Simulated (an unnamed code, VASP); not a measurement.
# Mg: VASP beside the unnamed code

INCAR

```
PREC = Accurate
ENCUT = 520
EDIFF = 1E-7
ISMEAR = -1
SIGMA = 0.1
LREAL = F
LASPH = T
NELM = 100
ALGO = Normal
ISIF = 2
LWAVE = F
LCHARG = T
LELF = T
LVHAR = T
NBANDS = 9
```

Contents of KPOINTS:

```
regular mesh
0
Gamma
  19 19 10
```

The input POSCAR:

```
Mg
1.0
    3.1325008903      0.0000000000      0.0000000000
   -1.5662504451      2.7128253484      0.0000000000
    0.0000000000      0.0000000000      5.0848940941
Mg
2
Direct
    0.3333333333      0.6666666667      0.2500000000
    0.6666666667      0.3333333333      0.7500000000
```

Input for the unnamed code:

```yaml
crystal:
  lattice:
    - [3.1325008903, 0.0, 0.0]
    - [-1.5662504451, 2.7128253484, 0.0]
    - [0.0, 0.0, 5.0848940941]
  atoms:
    - { symbol: Mg, position: [0.3333333333, 0.6666666667, 0.25] }
    - { symbol: Mg, position: [0.6666666667, 0.3333333333, 0.75] }
hamiltonian:
  xc: lda
  pseudopotentials:
    kind: paw
    paw:
      Mg: "pseudopotentials/Mg.paw"
basis:
  ecutwfc: 420
  fft_grid_basis: typed
kpoints:
  mp_grid: { grid: [19, 19, 10], shift: [0, 0, 0] }
magnetization:
  spin_polarized: false
scf:
  occupations: { method: fermi_dirac, width: 0.1 }
  lower_state_search: "off"
output:
  stress: true
  write_density: true
  write_potential: true
  elf: true
  volumetric_format: npy
```

Alike in both runs: task single point; functional LDA; k mesh 19 × 19 × 10; occupations fermi-dirac, width 0.1 eV; no spin polarisation.

|  | VASP | unnamed code |
| --- | --- | --- |
| version | VASP 6.6.1 | unnamed code |
| potentials or method | VASP PAW LDA potentials, release 64 (Mg), cutoff 520 eV | plane waves (420 eV) with PAW, scalar-relativistic |
| valence electrons in the cell | 4 | 20 |

|  | VASP | unnamed code | unnamed code less VASP |
| --- | --- | --- | --- |
| pressure (GPa) | -0.3 | 0.1 | +0.33 |

LDA's correlation is that of Perdew and Zunger in VASP and of Perdew and Wang (1992) in the unnamed code. VASP's potentials hold 4 valence electrons a cell and the unnamed code's 20, so a difference there can come from the potentials and not from the codes.

How long it took:

|  | VASP | unnamed code |
| --- | --- | --- |
| wall time | not given | 4.3 s |
| run on | 1 core | 2 threads |
| processor | Intel Xeon Platinum 8375C (Ice Lake) | Arm Neoverse V1 |
| launch command | `mpirun -np 1 vasp_std > vasp.out` | `dft run input.yaml --threads 2 --pin off --max-ram 5120MiB --backend cpu --events-out ev --progress --plain --runs-dir out` |

Each run was timed once on a host shared with other jobs, which can slow it. A run may also have computed things that aren't shown. The unnamed code was a development build.
